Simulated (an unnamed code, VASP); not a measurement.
# MgBrF: VASP beside the unnamed code

Contents of INCAR:

```
SYSTEM = MgBrF
ALGO = Normal ; DIPOL = 0.5 0.5 0.306
EDIFF = 1E-6 ; ENCUT = 520
GGA = PE ; GGA_COMPAT = .False.
IDIPOL = 3 ; ISIF = 2
ISMEAR = 0 ; LASPH = .True.
LCHARG = .True. ; LDIPOL = .True.
LORBIT = 11 ; LORBMOM = .True.
LREAL = .False. ; LSORBIT = .True.
LVACPOTAV = .True. ; LVHAR = .True.
LWAVE = .False. ; MAGMOM = 0 0 0 0 0 0 0 0 0
NBANDS = 29 ; NELM = 150
PREC = Accurate ; SIGMA = 0.01
```

Contents of KPOINTS:

```
k-points
0
Gamma
  12 12 1
  0 0 0
```

Contents of POSCAR:

```
MgBrF
1.0
    3.4048684003      0.0000000000      0.0000000000
   -1.7024342001      2.9487025312      0.0000000000
    0.0000000000      0.0000000000     29.3741521600
Mg F Br
1 1 1
Direct
    0.3333333333      0.6666666667      0.3151533568
    0.6666666667      0.3333333333      0.3491493687
    0.6666666667      0.3333333333      0.2548727406
```

Input for the unnamed code:

```yaml
crystal:
  lattice:
    - [3.4048684003, 0.0, 0.0]
    - [-1.7024342001, 2.9487025312, 0.0]
    - [0.0, 0.0, 29.37415216]
  atoms:
    - { symbol: Mg, position: [0.3333333333, 0.6666666667, 0.3151533568] }
    - { symbol: F, position: [0.6666666667, 0.3333333333, 0.3491493687] }
    - { symbol: Br, position: [0.6666666667, 0.3333333333, 0.2548727406] }
  periodic: [true, true, false]
kpoints:
  mp_grid: { grid: [12, 12, 1] }
  band_path:
    path: [[0.0, 0.0, 0.0], [0.5, 0.0, 0.0], [0.3333333333, 0.3333333333, 0.0]]
    npoints: 1
hamiltonian:
  xc: pbe
scf:
  occupations: { method: fixed }
  n_extra_bands: 8
magnetization:
  noncollinear: true
  spin_orbit: true
output:
  forces: true
  stress: true
  eigenvalues: true
```

Alike in both runs: task single point; functional PBE; k mesh 12 × 12 × 1; non-collinear spin, spin-orbit coupling.

|  | VASP | unnamed code |
| --- | --- | --- |
| version | VASP 6.6.1 | unnamed code |
| potentials or method | VASP PAW PBE potentials, release 64 (Mg, F, Br) | plane waves, PAW |
| plane-wave cutoff (eV) | 520 | 420 |
| occupations | gaussian, width 0.01 eV | fixed |
| valence electrons in the cell | 16 | 24 |

```csv
,VASP,unnamed code,unnamed code less VASP
rms of the force components (eV/Å),0.073,0.082,+0.0084
```

Atom by atom the forces differ by 0.008 eV/Å (rms over components). VASP's potentials hold 16 valence electrons a cell and the unnamed code's 24, so a difference there can come from the potentials and not from the codes.

Run times:

|  | VASP | unnamed code |
| --- | --- | --- |
| wall time | not given | 15 s |
| run on | 1 core | 4 threads |
| processor | Intel Xeon 6975P-C (Granite Rapids) | Arm Neoverse V2 |
| launch command | `mpirun -np 1 vasp_ncl > vasp.out` | `dft run input.yaml --threads 4 --pin off --max-ram 5529MiB --backend cpu --events-out ev --progress --plain --runs-dir out` |

Each time is that of a single run on a host shared with other jobs, which can slow it. A run may also have computed things that aren't shown. The unnamed code was a development build. These times show the scale of the cost.
